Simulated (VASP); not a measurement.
Crystal: GdB2.

```
Gd B
1.0
     3.41845    0.00000    0.00000
    -1.70923    2.96046    0.00000
     0.00000    0.00000    3.70137
Gd B
1 2
Direct
  0.00000 0.00000 0.00000
  0.33333 0.66667 0.50000
  0.66667 0.33333 0.50000
```

Base run:

```yaml
Program: VASP 6.6.1
Functional: LDA
Potentials_or_basis: VASP PAW PBE potentials, release 64 (Gd, B)
Cutoff: 600 eV
k_mesh: 10 × 10 × 8
Occupations: gaussian, width 0.05 eV
Spin: collinear spin, ferromagnetic start
Starting_moments: "[7.0, 0.0, 0.0] μB"
Hubbard_terms: Gd f U = 6.0 eV
```

Its results: pressure -6.0 GPa; net moment 7.19 μB per cell; site moments Gd +6.93; B -0.01 μB.

Problem. The run is repeated on the same cell with these changes: k mesh from 10 × 10 × 8 to 5 × 5 × 4. What comes out?

Solution. Pressure -6.7 GPa; net moment 7.17 μB per cell; site moments Gd +6.92; B -0.02 μB.

Caveats: some runs use coarse meshes; the PAW data sets were made with another functional, which shifts forces and pressure a little; a cell with one magnetic atom can't hold antiferromagnetic order, which such compounds often take; the stress differs along the axes, from -13 to 9 GPa (at least some runs).

Run times: of two timed runs behind this (LDA+U single point; inputs of 3 atoms), the shorter took 1.7 min of wall time and the longer 5.5 min, on one MPI rank of Intel Xeon 8481C. Launch command: `mpirun -np 1 vasp_std > vasp.out`. The hosts were shared with other jobs.
